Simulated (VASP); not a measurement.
# Si in VASP: further runs

Runs on Si. Level: PBE+D3(BJ). Tasks: single point.

Program: VASP 6.6.1. These are calculated values, not measurements. Logs are shortened: lines on timing, memory, paths and dates and some standing lists are left out, and cuts for length are marked.

**1. The cell of the first run**

The cell holds a slab with vacuum, 2 atoms: a = 3.792 Å, b = 3.792 Å, c = 28.000 Å, α = 90.00°, β = 90.00°, γ = 120.00°.

**2. Single point, PBE+D3(BJ)**

The input, INCAR:

```
  PREC = Accurate
  ENCUT = 400
  EDIFF = 1E-6
  ISMEAR = 0
  SIGMA = 0.1
  LREAL = False
  LASPH = True
  NELM = 120
  ALGO = Normal
  ISIF = 2
  LWAVE = False
  LCHARG = True
  LDIPOL = True
  IDIPOL = 3
  DIPOL = 0.5 0.5 0.500
  GGA = PE
  IVDW = 12
  LELF = True
  LVHAR = True
  LVACPOTAV = True
  NBANDS = 11
  GGA_COMPAT = False
  NELMDL = -8
```

The input, KPOINTS:

```
Automatic mesh
0
Gamma
  15 15 1
```

The input, POSCAR:

```
Si
1.0
    3.7920000000      0.0000000000      0.0000000000
   -1.8960000000      3.2839683312      0.0000000000
    0.0000000000      0.0000000000     28.0000000000
Si
2
Direct
    0.3333333333      0.6666666667      0.5178571429
    0.6666666667      0.3333333333      0.4821428571
```

Potentials or basis: VASP PAW PBE potentials, release 64 (Si).

Started as:

```console
$ cat potpaw_PBE.64/Si/POTCAR > POTCAR
$ mpirun -np 1 vasp_std > vasp.out
```

OUTCAR:

```text
PREC = Accurate
   ENCUT = 400
   EDIFF = 1E-6
   ISMEAR = 0
   LREAL = False
   LASPH = True
   NELM = 120
   ISIF = 2
   GGA = PE
   IVDW = 12
   NELMDL = -8
 IVDW          = 12

 ion  position               nearest neighbor table
   1  0.333  0.667  0.518-   2 2.41   2 2.41   2 2.41
   2  0.667  0.333  0.482-   1 2.41   1 2.41   1 2.41

  LATTYP: Found a hexagonal cell.
 ALAT       =     3.7920000000
 C/A-ratio  =     7.3839662447

  Lattice vectors:

 A1 = (   3.7920000000,   0.0000000000,   0.0000000000)
 A2 = (  -1.8960000000,   3.2839683312,   0.0000000000)
 A3 = (   0.0000000000,   0.0000000000,  28.0000000000)

Analysis of symmetry for initial positions (statically):
=====================================================================
 Subroutine PRICEL returns:
 Original cell was already a primitive cell.

 Routine SETGRP: Setting up the symmetry group for a
 hexagonal supercell.

 Subroutine GETGRP returns: Found 12 space group operations
 (whereof 12 operations were pure point group operations)
 out of a pool of 24 trial point group operations.

The static configuration has the point symmetry D_3d.

Analysis of symmetry for dynamics (positions and initial velocities):
=====================================================================
 Subroutine PRICEL returns:
 Original cell was already a primitive cell.

 Routine SETGRP: Setting up the symmetry group for a
 hexagonal supercell.

 Subroutine GETGRP returns: Found 12 space group operations
 (whereof 12 operations were pure point group operations)
 out of a pool of 24 trial point group operations.

The dynamic configuration has the point symmetry D_3d.

 Subroutine INISYM returns: Found 12 space group operations
 (whereof 12 operations are pure point group operations),
 and found     1 'primitive' translations

----------------------------------------------------------------------------------------

                                     Primitive cell

  volume of cell :     348.6786

  direct lattice vectors                    reciprocal lattice vectors
     3.792000000  0.000000000  0.000000000     0.263713080  0.152254818  0.000000000
    -1.896000000  3.283968331  0.000000000     0.000000000  0.304509636  0.000000000
     0.000000000  0.000000000 28.000000000     0.000000000  0.000000000  0.035714286

  length of vectors
     3.792000000  3.792000000 28.000000000     0.304509636  0.304509636  0.035714286

  position of ions in fractional coordinates (direct lattice)
     0.333333333  0.666666667  0.517857143
     0.666666667  0.333333333  0.482142857

  ion indices of the primitive-cell ions
   primitive index   ion index
                 1           1
                 2           2

----------------------------------------------------------------------------------------

 KPOINTS: Automatic mesh

Automatic generation of k-mesh.
 Grid dimensions read from file:
 generate k-points for:   15   15    1

 Generating k-lattice:

  Cartesian coordinates                     Fractional coordinates (reciprocal lattice)
     0.017580872  0.010150321  0.000000000     0.066666667 -0.000000000  0.000000000
     0.000000000  0.020300642  0.000000000     0.000000000  0.066666667  0.000000000
     0.000000000  0.000000000  0.035714286     0.000000000  0.000000000  1.000000000

  Length of vectors
     0.020300642  0.020300642  0.035714286

  Shift w.r.t. Gamma in fractional coordinates (k-lattice)
     0.000000000  0.000000000  0.000000000

 Subroutine IBZKPT returns following result:
 ===========================================

 Found     27 irreducible k-points:

 Following reciprocal coordinates:
            Coordinates               Weight
  0.000000  0.000000  0.000000      1.000000
  0.066667  0.000000  0.000000      6.000000
  0.133333  0.000000  0.000000      6.000000
  0.200000  0.000000  0.000000      6.000000
  0.266667  0.000000  0.000000      6.000000
  0.333333  0.000000  0.000000      6.000000
[... 16 lines left out ...]
  0.333333  0.200000  0.000000     12.000000
  0.400000  0.200000  0.000000      6.000000
 [... further k-points ...]
   k-points           NKPTS =     27   k-points in BZ     NKDIM =     27   number of bands    NBANDS=     11
   number of dos      NEDOS =    301   number of ions     NIONS =      2
   total plane-waves  NPLWV = 150528
   dimension x,y,z NGX =    28 NGY =   28 NGZ =  192
   dimension x,y,z NGXF=    56 NGYF=   56 NGZF=  384
   ions per type =               2
   NGX,Y,Z   is equivalent  to a cutoff of  12.28, 12.28, 11.40 a.u.
   NGXF,Y,Z  is equivalent  to a cutoff of  24.55, 24.55, 22.80 a.u.
 SYSTEM =  unknown system
   PREC   = accura    normal or accurate (medium, high low for compatibility)
   ISTART =      0    job   : 0-new  1-cont  2-samecut
   ICHARG =      2    charge: 1-file 2-atom 10-const
   ISPIN  =      1    spin polarized calculation?
   LNONCOLLINEAR =      F non collinear calculations
   LSORBIT =      F    spin-orbit coupling
   LASPH  =      T    aspherical Exc in radial PAW
   ENCUT  =  400.0 eV  29.40 Ry    5.42 a.u.   6.18  6.18 45.66*2*pi/ulx,y,z
   NELM   =    120;   NELMIN=  2; NELMDL= -8     # of ELM steps
   EDIFF  = 0.1E-05   stopping-criterion for ELM
   LREAL  =      F    real-space projection
   EDIFFG = 0.1E-04   stopping-criterion for IOM
   NSW    =      0    number of steps for IOM
   IBRION =     -1    ionic relax: 0-MD 1-quasi-New 2-CG
   NFREE  =      0    steps in history (QN), initial steepest desc. (CG)
   ISIF   =      2    stress and relaxation
   ISYM   =      2    0-nonsym 1-usesym 2-fastsym
   POTIM  = 0.5000    time-step for ionic-motion
   TEBEG  =    0.0;   TEEND  =   0.0 temperature during run
   PSTRESS=    0.0 pullay stress
   NELECT =       8.0000    total number of electrons
   NUPDOWN=      -1.0000    fix difference up-down
   EMIN   =  10.00;   EMAX   =-10.00  energy-range for DOS
   EFERMI =   0.00;   METHOD = LEGACY
   ISMEAR =     0;   SIGMA  =   0.10  broadening in eV -4-tet -1-fermi 0-gaus
   EFERMI_NEDOS =   21; number of points for ismear=-14 and -15
   IALGO  =     38    algorithm
   IMIX   =      4    mixing-type and parameters
     AMIX     =   0.40;   BMIX     =  1.00
     AMIX_MAG =   1.60;   BMIX_MAG =  1.00
  volume/ion in A,a.u.               =     174.34      1176.50
  Fermi-wavevector in a.u.,A,eV,Ry     =   0.465189  0.879080  2.944316  0.216401
  Thomas-Fermi vector in A             =   1.454349
   LORBIT       =      0    0 simple, 1 ext, 2 COOP (PROOUT), +10 PAW based schemes
   GGA     = PE    functional components
   LHFCALC =     F    Hartree Fock is set to
   AEXX    =    0.0000 exact exchange contribution
   IVDW    =    12    specifies the selected vdW correction
   LEPSILON=     F    determine dielectric tensor
   LRPA    =     F    only Hartree local field effects (RPA)
 non-spin polarized calculation
 Gauss-broadening in eV      SIGMA  =   0.10
  energy-cutoff  :      400.00
  volume of cell :      348.68
 maximum number of plane-waves:      6359
 NGX is ok and might be reduce to    28

 number of electron       7.9999999 magnetization

 dipolmoment           0.000000      0.000000      0.000000 electrons x Angstroem

 Free energy of the ion-electron system (eV)
  ---------------------------------------------------
  ext. energy  EPLUGINS =         0.00000000
  ---------------------------------------------------
  free energy    TOTEN  =        -9.09298680 eV

  energy without entropy =       -9.08711697  energy(sigma->0) =       -9.09005189

 E-fermi :  -3.1561     XC(G=0):  -1.6453

 val. band max:       -3.2476197168   @ k =   0.0667   0.0667   0.0000
 cond. band min:      -3.1409046976   @ k =   0.3333   0.2667   0.0000
 fundamental gap:      0.1067150193
 Fermi energy:        -3.1561009827

 k-point     1 :       0.0000    0.0000    0.0000
  band No.  band energies     occupation
      1     -13.4738      2.00000
      2      -6.9598      2.00000
      3      -2.8874      0.00014
      4      -2.8874      0.00014
      5      -2.0546      0.00000
      6       0.0970      0.00000
      7       0.7705      0.00000
      8       0.7705      0.00000
      9       0.8638      0.00000
     10       1.1101      0.00000
     11       1.4418      0.00000

 k-point     2 :       0.0667    0.0000    0.0000
  band No.  band energies     occupation
      1     -13.4197      2.00000
      2      -6.9259      2.00000
      3      -3.3472      1.99312
      4      -3.0028      0.03016
      5      -2.0236      0.00000
      6       0.3590      0.00000
      7       0.8178      0.00000
      8       0.9392      0.00000
      9       0.9613      0.00000
     10       1.1728      0.00000
     11       1.4996      0.00000

 k-point     3 :       0.1333    0.0000    0.0000
  band No.  band energies     occupation
      1     -13.2580      2.00000
      2      -6.8432      2.00000
      3      -4.2629      2.00000
      4      -3.2829      1.92706
      5      -1.9426      0.00000
      6       0.1164      0.00000
      7       1.0947      0.00000
      8       1.3271      0.00000
      9       1.4475      0.00000
     10       1.5749      0.00000
     11       1.8050      0.00000

 k-point     4 :       0.2000    0.0000    0.0000
  band No.  band energies     occupation
      1     -12.9912      2.00000
      2      -6.8171      2.00000
      3      -5.1377      2.00000
      4      -3.6160      2.00000
      5      -1.8594      0.00000
      6      -0.2873      0.00000
      7       1.3997      0.00000
      8       1.5071      0.00000
      9       1.8034      0.00000
     10       2.0401      0.00000
     11       2.1598      0.00000

 k-point     5 :       0.2667    0.0000    0.0000
  band No.  band energies     occupation
      1     -12.6245      2.00000
      2      -7.1853      2.00000
      3      -5.5155      2.00000
      4      -3.9285      2.00000
      5      -1.8909      0.00000
      6      -0.6044      0.00000
      7       1.2917      0.00000
      8       1.8294      0.00000
      9       2.1586      0.00000
     10       2.5019      0.00000
     11       2.5677      0.00000
[... 211 lines left out ...]
 k-point    21 :       0.2000    0.2000    0.0000
  band No.  band energies     occupation
      1     -12.0614      2.00000
      2      -7.8841      2.00000
      3      -5.2912      2.00000
      4      -5.1501      2.00000
      5      -2.0560      0.00000
      6       0.8330      0.00000
      7       1.2633      0.00000
      8       2.2222      0.00000
      9       2.3640      0.00000
     10       2.5685      0.00000
     11       2.8426      0.00000

 k-point    22 :       0.2667    0.2000    0.0000
  band No.  band energies     occupation
      1     -11.5762      2.00000
      2      -8.5529      2.00000
      3      -5.7427      2.00000
      4      -4.7654      2.00000
      5      -2.3975      0.00000
      6       0.8333      0.00000
      7       1.2529      0.00000
      8       2.0335      0.00000
      9       3.1443      0.00000
     10       3.3021      0.00000
     11       3.4649      0.00000

 k-point    23 :       0.3333    0.2000    0.0000
  band No.  band energies     occupation
      1     -11.0616      2.00000
      2      -9.2065      2.00000
      3      -6.0079      2.00000
      4      -4.3291      2.00000
      5      -2.8310      0.00000
      6       0.6120      0.00000
      7       1.4796      0.00000
      8       2.0580      0.00000
      9       3.4849      0.00000
     10       3.8750      0.00000
     11       4.1793      0.00000

 k-point    24 :       0.4000    0.2000    0.0000
  band No.  band energies     occupation
      1     -10.7570      2.00000
      2      -9.5624      2.00000
      3      -6.0944      2.00000
      4      -4.0687      2.00000
      5      -3.0966      0.39999
      6       0.5303      0.00000
      7       1.5183      0.00000
      8       2.2941      0.00000
      9       3.0635      0.00000
     10       4.6458      0.00000
     11       4.7871      0.00000

 [... further k-points ...]

------------------------ aborting loop because EDIFF is reached ----------------------------------------

 Edisp (eV)   -0.39193

 E8    (eV) :    -0.1744

  FORCE on cell =-STRESS in cart. coord.  units (eV):
  Direction    XX          YY          ZZ          XY          YZ          ZX
  --------------------------------------------------------------------------------------
  -------------------------------------------------------------------------------------
  Total      -1.22472    -1.22472    -1.98658     0.00000    -0.00000     0.00000
  in kB      -5.62761    -5.62761    -9.12833     0.00000    -0.00000     0.00000
  external pressure =       -6.79 kB  Pullay stress =        0.00 kB

 VOLUME and BASIS-vectors are now :
 -----------------------------------------------------------------------------
  energy-cutoff  :      400.00
  volume of cell :      348.68
      direct lattice vectors                 reciprocal lattice vectors
     3.792000000  0.000000000  0.000000000     0.263713080  0.152254818  0.000000000
    -1.896000000  3.283968331  0.000000000     0.000000000  0.304509636  0.000000000
     0.000000000  0.000000000 28.000000000     0.000000000  0.000000000  0.035714286

 POSITION                                       TOTAL-FORCE (eV/Angst)
 -----------------------------------------------------------------------------------
     -0.00000      2.18931     14.50000        -0.000000      0.000000     -1.982515
      1.89600      1.09466     13.50000         0.000000      0.000000      1.982515
 -----------------------------------------------------------------------------------
    total drift:                                0.000000     -0.000000      0.000000

  FREE ENERGIE OF THE ION-ELECTRON SYSTEM (eV)
  ---------------------------------------------------
  free  energy   TOTEN  =        -9.4849144052 eV

  energy  without entropy=       -9.4790445752  energy(sigma->0) =       -9.48197949

 vacuum level on the upper side and lower side of the slab         1.161         1.161
```

Run time: 1.8 min. Hardware: 1 thread of Intel Xeon 8481C, shared host; peak memory 0.4 GiB.

Results:

| Quantity | Value |
| --- | --- |
| Free energy | -9.4849 eV |
| Largest force | 1.983 eV/Å |
| Band gap on the k mesh | zero (bands 4 and 5 overlap by 0.62 eV) |
| Dispersion energy per atom | -0.196 eV |

Forces on the atoms (eV/Å):
```
Si   0.000  0.000 -1.983
Si   0.000  0.000  1.983
```

Levels at points of the mesh, in eV from the Fermi level:
```tsv
k point	band 1	band 2	band 3	band 4	band 5	band 6	band 7	band 8	band 9
(0.00, 0.00, 0.00)	-10.32	-3.80	0.27	0.27	1.10	3.25	3.93	3.93	4.02
```

[end of part 1 of 2]

The gap in the log of VASP goes by the Fermi energy; the results here count the filled bands.